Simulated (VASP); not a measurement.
The system is Ag.

```
CELL_PARAMETERS angstrom
0.00000 2.07380 2.07380
2.07380 0.00000 2.07380
2.07380 2.07380 0.00000
ATOMIC_POSITIONS crystal
Ag 0.50000 0.50000 0.50000
```

Base run:

| Quantity | Value |
| --- | --- |
| Program | VASP 6.6.1 |
| Functional | r2SCAN |
| Potentials or basis | VASP PAW PBE potentials, release 64 (Ag) |
| Cutoff | 550 eV |
| k mesh | 22 × 22 × 22 |
| Occupations | gaussian, width 0.1 eV |
| Spin | no spin polarisation |

Its results: band gap on the k mesh zero (an odd number of electrons rules out a gap without spin polarisation); pressure -2.9 GPa.

Task: The run is repeated on the same cell with these changes: functional from r2SCAN to PBE; cutoff from 550 eV to 500 eV; occupations from gaussian, width 0.1 eV to fermi-dirac, width 0.1 eV. What comes out?

Result: Band gap on the k mesh zero (an odd number of electrons rules out a gap without spin polarisation); pressure -0.1 GPa.

Caveats: the PAW data sets were made with another functional, which shifts forces and pressure a little (at least some runs).

Wall-clock times: PBE single point, 83 s; r2SCAN single point, 4.7 min. They ran on one MPI rank of Intel Xeon 8259CL. Launch command: `mpirun -np 1 vasp_std > vasp.out`. This isn't a like-for-like benchmark. The hosts were shared with other jobs.
